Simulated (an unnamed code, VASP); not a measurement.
## Two plane-wave programs on Cs3N

```
Cs N
1.0
     0.00000    4.29183    4.29183
     4.29183    0.00000    4.29183
     4.29183    4.29183    0.00000
Cs N
3 1
Direct
  0.25000 0.25000 0.25000
  0.00000 0.00000 0.00000
  0.75000 0.75000 0.75000
  0.50000 0.50000 0.50000
```

Alike in both runs: functional PBE; k mesh 3 × 3 × 3; occupations gaussian, width 0.15 eV; no spin polarisation.

The unnamed code relaxed the structure, and its values are those at the end. VASP's run is a single point on that final structure, the one shown.

|  | VASP | unnamed code |
| --- | --- | --- |
| version | VASP 6.6.1 | unnamed code |
| potentials or method | VASP PAW PBE potentials, release 64 (Cs_sv, N) | scalar-relativistic, plane waves, PAW |
| plane-wave cutoff (eV) | 600 | 420 |
| valence electrons in the cell | 32 | 32 |

```csv
,VASP,unnamed code,unnamed code less VASP
gap on the k mesh at the Fermi level (eV),none,none,-
pressure (GPa),-0.6,-0.6,-0.06
```

A gap of «none» marks a metal or a gap that the smearing closes.

The k mesh is coarse, so the values compare programs but aren't converged. Neither program's run includes spin-orbit coupling.

Time and hardware:

|  | unnamed code | VASP |
| --- | --- | --- |
| wall time | 1.4 s | not given |
| run on | 1 thread | 1 core |
| processor | AMD EPYC 9R45 (Zen 5) | Intel Xeon 8259CL |
| launch command | `dft run input.yaml --threads 1 --pin off --max-ram 2560MiB --backend cpu --events-out ev --progress --plain --runs-dir out` | `mpirun -np 1 vasp_std > vasp.out` |

Each run was timed once on a shared host, so it is rough. The unnamed code's time covers its whole relaxation, of 3 steps. The unnamed code was a development build.
